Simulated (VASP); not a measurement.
# ZnO (P6_3mc) in VASP: a series of runs

The runs below take ZnO through single point, with PBE.

Program: VASP 6.6.1. These are calculated values, not measurements. Logs are shortened: lines on timing, memory, paths and dates and some standing lists are left out, and cuts for length are marked.

## Step 1: The cell of the first run

Symmetry: P6_3mc, No. 186, hexagonal system. Conventional cell: a = 3.235 Å, b = 3.235 Å, c = 5.211 Å, α = 90.00°, β = 90.00°, γ = 120.00°. Zn (site symmetry 3m) has 4 O at 1.97 to 1.98 Å within 2.6 Å. O (site symmetry 3m) has 4 Zn at 1.97 to 1.98 Å within 2.6 Å.

## Step 2: Single point, PBE

INCAR

```
PREC = Accurate ; ENCUT = 1340
EDIFF = 1E-6 ; ISMEAR = 0
SIGMA = 0.01 ; LREAL = False
LASPH = True ; NELM = 120
ALGO = Normal ; ISIF = 2
LWAVE = False ; LCHARG = False
GGA = PE ; NBANDS = 26
GGA_COMPAT = False
```

KPOINTS

```
regular mesh
0
Gamma
  6 6 4
```

POSCAR

```
ZnO
1.0
    3.2353522072      0.0000000000      0.0000000000
   -1.6176761036      2.8018972017      0.0000000000
    0.0000000000      0.0000000000      5.2109131099
Zn O
2 2
Direct
    0.3333333333      0.6666666667      0.4996551081
    0.6666666667      0.3333333333     -0.0003448919
    0.6666666667      0.3333333333      0.3793548919
    0.3333333333      0.6666666667      0.8793548919
```

Potentials or basis: VASP PAW PBE potentials, release 64 (Zn, O_h).

Launch:

```sh
$ cat potpaw_PBE.64/Zn/POTCAR potpaw_PBE.64/O_h/POTCAR > POTCAR
$ mpirun -np 1 vasp_std > vasp.out
```

OUTCAR:

```text
PREC = Accurate
   ENCUT = 1340
   EDIFF = 1E-6
   ISMEAR = 0
   LREAL = False
   LASPH = True
   NELM = 120
   ISIF = 2
   GGA = PE

 ion  position               nearest neighbor table
   1  0.333  0.667  0.500-   3 1.97   3 1.97   3 1.97   4 1.98
   2  0.667  0.333  1.000-   4 1.97   4 1.97   4 1.97   3 1.98
   3  0.667  0.333  0.379-   1 1.97   1 1.97   1 1.97   2 1.98
   4  0.333  0.667  0.879-   2 1.97   2 1.97   2 1.97   1 1.98

  LATTYP: Found a hexagonal cell.
 ALAT       =     3.2353522072
 C/A-ratio  =     1.6106169518

  Lattice vectors:

 A1 = (   3.2353522072,   0.0000000000,   0.0000000000)
 A2 = (  -1.6176761036,   2.8018972017,   0.0000000000)
 A3 = (   0.0000000000,   0.0000000000,   5.2109131099)

Analysis of symmetry for initial positions (statically):
=====================================================================
 Subroutine PRICEL returns:
 Original cell was already a primitive cell.

 Routine SETGRP: Setting up the symmetry group for a
 hexagonal supercell.

 Subroutine GETGRP returns: Found 12 space group operations
 (whereof  6 operations were pure point group operations)
 out of a pool of 24 trial point group operations.

The static configuration has the point symmetry C_3v.
 The point group associated with its full space group is C_6v.

Analysis of symmetry for dynamics (positions and initial velocities):
=====================================================================
 Subroutine PRICEL returns:
 Original cell was already a primitive cell.

 Routine SETGRP: Setting up the symmetry group for a
 hexagonal supercell.

 Subroutine GETGRP returns: Found 12 space group operations
 (whereof  6 operations were pure point group operations)
 out of a pool of 24 trial point group operations.

The dynamic configuration has the point symmetry C_3v.
 The point group associated with its full space group is C_6v.

 Subroutine INISYM returns: Found 12 space group operations
 (whereof  6 operations are pure point group operations),
 and found     1 'primitive' translations

----------------------------------------------------------------------------------------

                                     Primitive cell

  volume of cell :      47.2376

  direct lattice vectors                    reciprocal lattice vectors
     3.235352207  0.000000000  0.000000000     0.309085359  0.178450515  0.000000000
    -1.617676104  2.801897202  0.000000000     0.000000000  0.356901031  0.000000000
     0.000000000  0.000000000  5.210913110     0.000000000  0.000000000  0.191904946

  length of vectors
     3.235352207  3.235352207  5.210913110     0.356901031  0.356901031  0.191904946

  position of ions in fractional coordinates (direct lattice)
     0.333333333  0.666666667  0.499655108
     0.666666667  0.333333333  0.999655108
     0.666666667  0.333333333  0.379354892
     0.333333333  0.666666667  0.879354892

  ion indices of the primitive-cell ions
   primitive index   ion index
                 1           1
                 2           2
                 3           3
                 4           4

----------------------------------------------------------------------------------------

 KPOINTS: regular mesh

Automatic generation of k-mesh.
 Grid dimensions read from file:
 generate k-points for:    6    6    4

 Generating k-lattice:

  Cartesian coordinates                     Fractional coordinates (reciprocal lattice)
     0.051514227  0.029741753  0.000000000     0.166666667  0.000000000  0.000000000
     0.000000000  0.059483505  0.000000000     0.000000000  0.166666667  0.000000000
     0.000000000  0.000000000  0.047976237     0.000000000  0.000000000  0.250000000

  Length of vectors
     0.059483505  0.059483505  0.047976237

  Shift w.r.t. Gamma in fractional coordinates (k-lattice)
     0.000000000  0.000000000  0.000000000

 Subroutine IBZKPT returns following result:
 ===========================================

 Found     21 irreducible k-points:

 Following reciprocal coordinates:
            Coordinates               Weight
  0.000000  0.000000  0.000000      1.000000
  0.166667  0.000000  0.000000      6.000000
  0.333333  0.000000  0.000000      6.000000
  0.500000  0.000000  0.000000      3.000000
  0.166667  0.166667  0.000000      6.000000
  0.333333  0.166667  0.000000     12.000000
[... 13 lines left out ...]
  0.333333  0.166667  0.500000     12.000000
  0.333333  0.333333  0.500000      2.000000
   k-points           NKPTS =     21   k-points in BZ     NKDIM =     21   number of bands    NBANDS=     26
   number of dos      NEDOS =    301   number of ions     NIONS =      4
   total plane-waves  NPLWV = 102400
   dimension x,y,z NGX =    40 NGY =   40 NGZ =   64
   dimension x,y,z NGXF=    80 NGYF=   80 NGZF=  128
   ions per type =               2   2
   NGX,Y,Z   is equivalent  to a cutoff of  20.55, 20.55, 20.42 a.u.
   NGXF,Y,Z  is equivalent  to a cutoff of  41.11, 41.11, 40.84 a.u.
 SYSTEM =  unknown system
   PREC   = accura    normal or accurate (medium, high low for compatibility)
   ISTART =      0    job   : 0-new  1-cont  2-samecut
   ICHARG =      2    charge: 1-file 2-atom 10-const
   ISPIN  =      1    spin polarized calculation?
   LNONCOLLINEAR =      F non collinear calculations
   LSORBIT =      F    spin-orbit coupling
   LASPH  =      T    aspherical Exc in radial PAW
   ENCUT  = 1340.0 eV  98.49 Ry    9.92 a.u.   9.66  9.66 15.55*2*pi/ulx,y,z
   NELM   =    120;   NELMIN=  2; NELMDL= -5     # of ELM steps
   EDIFF  = 0.1E-05   stopping-criterion for ELM
   LREAL  =      F    real-space projection
   EDIFFG = 0.1E-04   stopping-criterion for IOM
   NSW    =      0    number of steps for IOM
   IBRION =     -1    ionic relax: 0-MD 1-quasi-New 2-CG
   NFREE  =      0    steps in history (QN), initial steepest desc. (CG)
   ISIF   =      2    stress and relaxation
   ISYM   =      2    0-nonsym 1-usesym 2-fastsym
   POTIM  = 0.5000    time-step for ionic-motion
   TEBEG  =    0.0;   TEEND  =   0.0 temperature during run
   PSTRESS=    0.0 pullay stress
   NELECT =      36.0000    total number of electrons
   NUPDOWN=      -1.0000    fix difference up-down
   EMIN   =  10.00;   EMAX   =-10.00  energy-range for DOS
   EFERMI =   0.00;   METHOD = LEGACY
   ISMEAR =     0;   SIGMA  =   0.01  broadening in eV -4-tet -1-fermi 0-gaus
   EFERMI_NEDOS =   21; number of points for ismear=-14 and -15
   IALGO  =     38    algorithm
   IMIX   =      4    mixing-type and parameters
     AMIX     =   0.40;   BMIX     =  1.00
     AMIX_MAG =   1.60;   BMIX_MAG =  1.00
  volume/ion in A,a.u.               =      11.81        79.69
  Fermi-wavevector in a.u.,A,eV,Ry     =   1.495362  2.825825 30.424107  2.236109
  Thomas-Fermi vector in A             =   2.607517
   LORBIT       =      0    0 simple, 1 ext, 2 COOP (PROOUT), +10 PAW based schemes
   GGA     = PE    functional components
   LHFCALC =     F    Hartree Fock is set to
   AEXX    =    0.0000 exact exchange contribution
   IVDW    =     0    specifies the selected vdW correction
   LEPSILON=     F    determine dielectric tensor
   LRPA    =     F    only Hartree local field effects (RPA)
 non-spin polarized calculation
 Gauss-broadening in eV      SIGMA  =   0.01
  energy-cutoff  :     1340.00
  volume of cell :       47.24
 maximum number of plane-waves:      5336
 NGX is ok and might be reduce to    40

 number of electron      36.0000000 magnetization

 Free energy of the ion-electron system (eV)
  ---------------------------------------------------
  ext. energy  EPLUGINS =         0.00000000
  ---------------------------------------------------
  free energy    TOTEN  =       -17.82136243 eV

  energy without entropy =      -17.82136243  energy(sigma->0) =      -17.82136243

 E-fermi :   1.6655     XC(G=0): -10.9547

 val. band max:        1.6021107867   @ k =   0.0000   0.0000   0.0000
 cond. band min:       2.3968688797   @ k =   0.0000   0.0000   0.0000
 fundamental gap:      0.7947580930
 Fermi energy:         1.6655340743

 k-point     1 :       0.0000    0.0000    0.0000
  band No.  band energies     occupation
      1     -16.5526      2.00000
      2     -15.8187      2.00000
      3      -4.1358      2.00000
      4      -4.1358      2.00000
      5      -4.0976      2.00000
      6      -4.0823      2.00000
[... 18 lines left out ...]
     25      15.8106      0.00000
     26      15.8106      0.00000

 k-point     2 :       0.1667    0.0000    0.0000
  band No.  band energies     occupation
      1     -16.4038      2.00000
      2     -15.7548      2.00000
      3      -4.2927      2.00000
      4      -4.0525      2.00000
      5      -4.0253      2.00000
      6      -3.9589      2.00000
[... 18 lines left out ...]
     25      15.7117      0.00000
     26      16.0038      0.00000

 k-point     3 :       0.3333    0.0000    0.0000
  band No.  band energies     occupation
      1     -16.0688      2.00000
      2     -15.6480      2.00000
      3      -4.4542      2.00000
      4      -4.0936      2.00000
      5      -3.9174      2.00000
      6      -3.7197      2.00000
[... 18 lines left out ...]
     25      15.0667      0.00000
     26      15.7570      0.00000

 k-point     4 :       0.5000    0.0000    0.0000
  band No.  band energies     occupation
      1     -15.8560      2.00000
      2     -15.6310      2.00000
      3      -4.3750      2.00000
      4      -4.1903      2.00000
      5      -3.8730      2.00000
      6      -3.4979      2.00000
[... 18 lines left out ...]
     25      14.8497      0.00000
     26      15.9117      0.00000
[... 409 lines left out ...]
      1     -15.9134      2.00000
      2     -15.9134      2.00000
      3      -4.4831      2.00000
      4      -4.4831      2.00000
      5      -3.9115      2.00000
      6      -3.9115      2.00000
[... 18 lines left out ...]
     25      15.1103      0.00000
     26      15.1103      0.00000

 k-point    20 :       0.3333    0.1667    0.5000
  band No.  band energies     occupation
      1     -15.7366      2.00000
      2     -15.7366      2.00000
      3      -4.4228      2.00000
      4      -4.4228      2.00000
      5      -3.7822      2.00000
      6      -3.7822      2.00000
[... 18 lines left out ...]
     25      15.8608      0.00000
     26      15.8608      0.00000

 k-point    21 :       0.3333    0.3333    0.5000
  band No.  band energies     occupation
      1     -15.6784      2.00000
      2     -15.6784      2.00000
      3      -4.1680      2.00000
      4      -4.1680      2.00000
      5      -3.9295      2.00000
      6      -3.9295      2.00000
[... 18 lines left out ...]
     25      17.3364      0.00000
     26      17.3364      0.00000

------------------------ aborting loop because EDIFF is reached ----------------------------------------

  FORCE on cell =-STRESS in cart. coord.  units (eV):
  Direction    XX          YY          ZZ          XY          YZ          ZX
  --------------------------------------------------------------------------------------
  -------------------------------------------------------------------------------------
  Total        2.0549696      2.0549696      2.0836297      0.0000000      0.0000000     -0.0000000
  in kB       69.6992969     69.6992969     70.6713743      0.0000000      0.0000000     -0.0000000
  external PRESSURE =      70.0233227 kB  Pullay stress =       0.0000000 kB

 VOLUME and BASIS-vectors are now :
 -----------------------------------------------------------------------------
  energy-cutoff  :     1340.00
  volume of cell :       47.24
      direct lattice vectors                 reciprocal lattice vectors
     3.235352207  0.000000000  0.000000000     0.309085359  0.178450515  0.000000000
    -1.617676104  2.801897202  0.000000000     0.000000000  0.356901031  0.000000000
     0.000000000  0.000000000  5.210913110     0.000000000  0.000000000  0.191904946

 POSITION                                       TOTAL-FORCE (eV/Angst)
 -----------------------------------------------------------------------------------
     -0.00000      1.86793      2.60366         0.000000     -0.000000      0.004032
      1.61768      0.93397      5.20912        -0.000000     -0.000000      0.004032
      1.61768      0.93397      1.97679         0.000000      0.000000     -0.004032
     -0.00000      1.86793      4.58224        -0.000000     -0.000000     -0.004032
 -----------------------------------------------------------------------------------
    total drift:                                0.000000     -0.000000      0.000228

  FREE ENERGIE OF THE ION-ELECTRON SYSTEM (eV)
  ---------------------------------------------------
  free  energy   TOTEN  =       -17.8213624294 eV

  energy  without entropy=      -17.8213624294  energy(sigma->0) =      -17.82136243
```

Run time: 43 s. Hardware: 1 thread of Intel Xeon 6975P-C (Granite Rapids), shared host; peak memory 0.36 GiB.

What came out:

| Quantity | Value |
| --- | --- |
| Free energy | -17.8214 eV |
| Pressure | 7.0 GPa |
| Largest force | 0.004 eV/Å |
| Band gap on the k mesh | 0.79 eV |

Forces on the atoms (eV/Å):
```
Zn   0.000  0.000  0.004
Zn   0.000  0.000  0.004
O    0.000  0.000 -0.004
O    0.000  0.000 -0.004
```

Levels at points of the mesh, in eV from the valence-band top:
```tsv
k point	band 16	band 17	band 18	band 19	band 20	band 21
(0.00, 0.00, 0.00)	-0.09	0.00	0.00	0.79	5.25	8.23
(0.50, 0.00, 0.00)	-2.29	-1.30	-0.85	5.81	6.88	7.60
(0.00, 0.00, 0.50)	-0.40	-0.40	-0.40	3.47	3.47	10.10
(0.50, 0.00, 0.50)	-1.53	-1.39	-1.39	5.72	5.72	8.47
```

Caveat: the cell stands under pressure; semilocal functionals underestimate gaps, and a narrow one can read as zero.

## Step 3: Single point, PBE

INCAR

```
SYSTEM = ZnO
  ALGO = Normal
  EDIFF = 1E-6
  ENCUT = 1340
  GGA = PE
  GGA_COMPAT = .FALSE.
  ISIF = 2
  ISMEAR = 0
  ISYM = 0
  LASPH = .TRUE.
  LCHARG = .FALSE.
  LREAL = .FALSE.
  LWAVE = .FALSE.
  NBANDS = 26
  NELM = 120
  PREC = Accurate
  SIGMA = 0.01
```

KPOINTS

```
k-points
0
G
  6 6 4
  0 0 0
```

POSCAR is that of step 2.

Potentials or basis: VASP PAW PBE potentials, release 64 (Zn, O_h).

Launch:

```sh
$ cat potpaw_PBE.64/Zn/POTCAR potpaw_PBE.64/O_h/POTCAR > POTCAR
$ mpirun -np 1 vasp_std > vasp.out
```

It took 7.6 min on 1 thread of AMD EPYC 7R43 (Zen 3), shared host; peak memory 0.49 GiB.

The run converged. Its results:

* Free energy: -17.8214 eV
* Pressure: 7.0 GPa
* Largest force: 0.004 eV/Å
* Band gap on the k mesh: 0.79 eV

Forces on the atoms (eV/Å):
```
Zn   0.000  0.000  0.004
Zn   0.000  0.000  0.004
O    0.000  0.000 -0.004
O    0.000  0.000 -0.004
```

Stress tensor (GPa, compression positive):
```
6.97 0.00 0.00
0.00 6.97 0.00
0.00 0.00 7.06
```

Levels at points of the mesh, in eV from the valence-band top:
| k point | band 14 | band 15 | band 16 | band 17 | band 18 | band 19 | band 20 | band 21 | band 22 | band 23 |
| --- | --- | --- | --- | --- | --- | --- | --- | --- | --- | --- |
| (0.00, 0.00, 0.00) | -0.80 | -0.80 | -0.09 | 0.00 | 0.00 | 0.79 | 5.25 | 8.23 | 12.93 | 12.93 |
| (0.50, 0.00, 0.00) | -3.58 | -2.85 | -2.29 | -1.30 | -0.85 | 5.81 | 6.88 | 7.60 | 8.55 | 10.62 |
| (0.00, 0.50, 0.00) | -3.58 | -2.85 | -2.29 | -1.30 | -0.85 | 5.81 | 6.88 | 7.60 | 8.55 | 10.62 |
| (0.50, 0.50, 0.00) | -3.58 | -2.85 | -2.29 | -1.30 | -0.85 | 5.81 | 6.88 | 7.60 | 8.55 | 10.62 |
| (0.00, 0.00, 0.50) | -2.25 | -0.40 | -0.40 | -0.40 | -0.40 | 3.47 | 3.47 | 10.10 | 10.10 | 13.22 |
| (0.50, 0.00, 0.50) | -3.77 | -1.53 | -1.53 | -1.39 | -1.39 | 5.72 | 5.72 | 8.47 | 8.47 | 11.32 |
| (0.00, 0.50, 0.50) | -3.77 | -1.53 | -1.53 | -1.39 | -1.39 | 5.72 | 5.72 | 8.47 | 8.47 | 11.32 |
| (0.50, 0.50, 0.50) | -3.77 | -1.53 | -1.53 | -1.39 | -1.39 | 5.72 | 5.72 | 8.47 | 8.47 | 11.32 |

Caveat: the cell stands under pressure; semilocal functionals underestimate gaps, and a narrow one can read as zero.
